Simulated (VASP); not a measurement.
Set up this calculation in VASP 6.6.1, as the native input.

```
Task                   : single point
Functional             : PBE
Potentials or basis    : VASP PAW PBE potentials, release 64 (Ac, S)
Cutoff                 : 520 eV
k mesh                 : 6 × 6 × 4
Occupations            : gaussian, width 0.05 eV
Spin                   : no spin polarisation
Dipole correction      : no
Further INCAR settings : ALGO = Normal; EDIFF = 1e-07; NBANDS = 25
```

The structure of AcS lies in POSCAR:

```
AcS
1.0
    5.2888495345      0.0000000000      0.0000000000
   -2.6444247673      4.5802780537      0.0000000000
    0.0000000000      0.0000000000      6.1724704769
Ac S
2 2
Direct
    0.6666666667      0.3333333333      0.0626115135
    0.3333333333      0.6666666667      0.5626115135
    0.6666666667      0.3333333333      0.5625884865
    0.3333333333      0.6666666667      0.0625884865
```

The input as run:

INCAR

```
SYSTEM = AcS
PREC = Accurate ; ENCUT = 520
EDIFF = 1E-7 ; ISMEAR = 0
SIGMA = 0.05 ; LREAL = .FALSE.
LASPH = .TRUE. ; NELM = 100
ALGO = Normal ; ISIF = 2
LWAVE = .FALSE. ; LCHARG = .FALSE.
GGA = PE ; NBANDS = 25
```

KPOINTS

```
regular mesh
0
G
  6 6 4
  0 0 0
```

Potentials or basis: VASP PAW PBE potentials, release 64 (Ac, S).

The run is started by

```sh
$ cat potpaw_PBE.64/Ac/POTCAR potpaw_PBE.64/S/POTCAR > POTCAR
$ mpirun -np 1 vasp_std > vasp.out
```

It gave:

| Property | Result |
| --- | --- |
| Pressure | -3.5 GPa |
| Band gap on the k mesh | zero (bands 17 and 18 overlap by 1.49 eV) |

Caveat: the cell stands under tension; spin-orbit coupling is left out, which moves the levels of the heavy elements.

Wall time 58 s on 1 thread of AMD EPYC 9R45 96-Core Processor (Zen 5), on a shared host, peak memory 0.26 GiB.
